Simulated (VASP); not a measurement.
# PaS (Pm-3m) in VASP: notebook, part 2 of 2

VASP 6.6.1. The steps go on from the part before.

## (4) Single point, PBEsol, collinear spin (20.48 Å³/atom)

This run uses another cell than the first one, of 20.48 Å³/atom.

Contents of INCAR:

```
SYSTEM = PaS
  PREC = Accurate
  ENCUT = 520
  EDIFF = 1E-7
  ISMEAR = 0
  SIGMA = 0.05
  LREAL = .False.
  LASPH = .True.
  NELM = 150
  ALGO = Normal
  ISIF = 2
  LWAVE = .False.
  LCHARG = .False.
  ISPIN = 2
  MAGMOM = 0.78 0
  LORBIT = 11
  LMAXMIX = 6
  GGA = PS
  NBANDS = 20
```

Contents of KPOINTS:

```
Automatic mesh
0
Gamma
  6 6 6
  0 0 0
```

Contents of POSCAR:

```
PaS
1.0
    3.4468734030      0.0000000000      0.0000000000
    0.0000000000      3.4468734030      0.0000000000
    0.0000000000      0.0000000000      3.4468734030
Pa S
1 1
Direct
    0.0000000000      0.0000000000      0.0000000000
    0.5000000000      0.5000000000      0.5000000000
```

Potentials or basis: VASP PAW PBE potentials, release 64 (Pa, S).

Launch:

```sh
$ cat potpaw_PBE.64/Pa/POTCAR potpaw_PBE.64/S/POTCAR > POTCAR
$ mpirun -np 1 vasp_std > vasp.out
```

OUTCAR:

```text
SYSTEM = PaS
   PREC = Accurate
   ENCUT = 520
   EDIFF = 1E-7
   ISMEAR = 0
   LREAL = .False.
   LASPH = .True.
   NELM = 150
   ISIF = 2
   ISPIN = 2
   LORBIT = 11
   GGA = PS

 ion  position               nearest neighbor table
   1  0.000  0.000  0.000-   2 2.99   2 2.99   2 2.99   2 2.99   2 2.99   2 2.99   2 2.99   2 2.99

   2  0.500  0.500  0.500-   1 2.99   1 2.99   1 2.99   1 2.99   1 2.99   1 2.99   1 2.99   1 2.99

  LATTYP: Found a simple cubic cell.
 ALAT       =     3.4468734030
[... 1132 lines left out ...]

 VOLUME and BASIS-vectors are now :
 -----------------------------------------------------------------------------
  energy-cutoff  :      520.00
  volume of cell :       40.95
      direct lattice vectors                 reciprocal lattice vectors
     3.446873403  0.000000000  0.000000000     0.290117995  0.000000000  0.000000000
     0.000000000  3.446873403  0.000000000     0.000000000  0.290117995  0.000000000
     0.000000000  0.000000000  3.446873403     0.000000000  0.000000000  0.290117995

 POSITION                                       TOTAL-FORCE (eV/Angst)
 -----------------------------------------------------------------------------------
      0.00000      0.00000      0.00000         0.000000      0.000000      0.000000
      1.72344      1.72344      1.72344         0.000000      0.000000      0.000000
 -----------------------------------------------------------------------------------
    total drift:                               -0.000000      0.000000      0.000000

  FREE ENERGIE OF THE ION-ELECTRON SYSTEM (eV)
  ---------------------------------------------------
  free  energy   TOTEN  =       -17.0403396330 eV

  energy  without entropy=      -17.0360198018  energy(sigma->0) =      -17.03817972

 total charge

# of ion       s       p       d       f       tot
--------------------------------------------------
    1        2.164   5.841   1.345   1.366  10.716
    2        1.309   2.354   0.000   0.000   3.664
--------------------------------------------------
tot          3.473   8.195   1.345   1.366  14.380

 magnetization (x)

# of ion       s       p       d       f       tot
--------------------------------------------------
    1        0.014   0.016   0.072   0.538   0.641
    2       -0.001  -0.014   0.000   0.000  -0.015
--------------------------------------------------
tot          0.013   0.002   0.072   0.538   0.626
```

OSZICAR:

```text
N       E                     dE             d eps       ncg     rms          rms(c)
DAV:   1     0.146285369445E+03    0.14629E+03   -0.78107E+03  1608   0.962E+02
DAV:   2     0.483126344282E-01   -0.14624E+03   -0.13466E+03  1664   0.226E+02
DAV:   3    -0.159513056131E+02   -0.16000E+02   -0.15293E+02  1872   0.803E+01
DAV:   4    -0.170696570326E+02   -0.11184E+01   -0.11113E+01  2824   0.197E+01
DAV:   5    -0.170847850486E+02   -0.15128E-01   -0.15102E-01  2024   0.174E+00    0.282E+01
DAV:   6    -0.170572891364E+02    0.27496E-01   -0.10147E-01  2428   0.228E+00    0.167E+01
DAV:   7    -0.170680005483E+02   -0.10711E-01   -0.12110E-01  2428   0.218E+00    0.287E+00
DAV:   8    -0.170444064034E+02    0.23594E-01   -0.55778E-02  2048   0.158E+00    0.756E-01
DAV:   9    -0.170403099089E+02    0.40965E-02   -0.34855E-03  2200   0.373E-01    0.276E-01
DAV:  10    -0.170403334430E+02   -0.23534E-04   -0.36851E-04  2216   0.118E-01    0.916E-02
DAV:  11    -0.170403424980E+02   -0.90549E-05   -0.80265E-05  2476   0.544E-02    0.383E-02
DAV:  12    -0.170403396316E+02    0.28664E-05   -0.11081E-05  2196   0.213E-02    0.109E-02
DAV:  13    -0.170403396335E+02   -0.19520E-08   -0.15400E-06  2388   0.813E-03    0.276E-03
DAV:  14    -0.170403396330E+02    0.46430E-09   -0.16957E-07  1672   0.205E-03
   1 F= -.17040340E+02 E0= -.17038180E+02  d E =-.431983E-02  mag=     0.7342
```

Run time: 17 s. Hardware: 1 thread of Intel Xeon 6975P-C (Granite Rapids), shared host; peak memory 0.19 GiB.

What came out:

```
Free energy                                           : -17.0403 eV
Pressure                                              : -9.7 GPa
Net moment                                            : 0.73 μB per cell
Site moments                                          : Pa +0.64; S -0.01 μB
Valence electrons inside the program's atomic spheres : Pa 10.72; S 3.66
```

Levels at points of the mesh, in eV from the Fermi level:
Spin up:
| k point | band 7 | band 8 | band 9 | band 10 | band 11 | band 12 | band 13 | band 14 |
| --- | --- | --- | --- | --- | --- | --- | --- | --- |
| (0.00, 0.00, 0.00) | -3.17 | -3.17 | -2.75 | -2.75 | 0.29 | 0.29 | 0.29 | 0.86 |
| (0.50, 0.00, 0.00) | -4.08 | -4.08 | -1.36 | -0.88 | 0.06 | 0.34 | 0.34 | 0.48 |
| (0.50, 0.50, 0.00) | -4.74 | -3.42 | -1.96 | 0.28 | 0.28 | 0.82 | 0.94 | 0.94 |
| (0.50, 0.50, 0.50) | -7.14 | -7.14 | 0.46 | 0.46 | 0.46 | 1.00 | 1.07 | 1.07 |
Spin down:
| k point | band 5 | band 6 | band 7 | band 8 | band 9 | band 10 | band 11 | band 12 | band 13 | band 14 |
| --- | --- | --- | --- | --- | --- | --- | --- | --- | --- | --- |
| (0.00, 0.00, 0.00) | -15.08 | -3.11 | -3.11 | -3.11 | -2.49 | -2.49 | 0.58 | 0.58 | 0.58 | 1.16 |
| (0.50, 0.00, 0.00) | -13.02 | -7.37 | -4.03 | -4.03 | -1.05 | -0.65 | 0.41 | 0.65 | 0.65 | 0.76 |
| (0.50, 0.50, 0.00) | -14.20 | -4.68 | -4.68 | -3.37 | -1.68 | 0.63 | 0.63 | 0.96 | 1.23 | 1.23 |
| (0.50, 0.50, 0.50) | -13.40 | -7.07 | -7.07 | -7.07 | 0.82 | 0.82 | 0.82 | 1.30 | 1.37 | 1.37 |

Caveat: the cell stands under tension; the PAW data sets were made with another functional, which shifts forces and pressure a little; spin-orbit coupling is left out, which moves the levels of the heavy elements.

## (5) Summary

```tsv
cell	k mesh	gap on the mesh (eV)	pressure (GPa)	moment (μB)
a = 3.352 Å, 2 atoms	10 × 10 × 10	none	-0.2	0.00
a = 3.567 Å, 2 atoms	6 × 6 × 6	none	-17.1	0.98
a = 3.447 Å, 2 atoms	6 × 6 × 6	none	-9.7	0.73
```

Alike in all rows: task single point; level PBEsol; potentials or basis VASP PAW PBE potentials, release 64 (Pa, S); spin collinear; cutoff (eV) 520; smearing gaussian 0.05 eV.

Caveats: the PAW data sets were made with another functional, which shifts forces and pressure a little; spin-orbit coupling is left out, which moves the levels of the heavy elements; the cell stands under tension (at least some runs).

Total energies depend on the potentials used, so only differences within one code and one set of settings carry meaning.
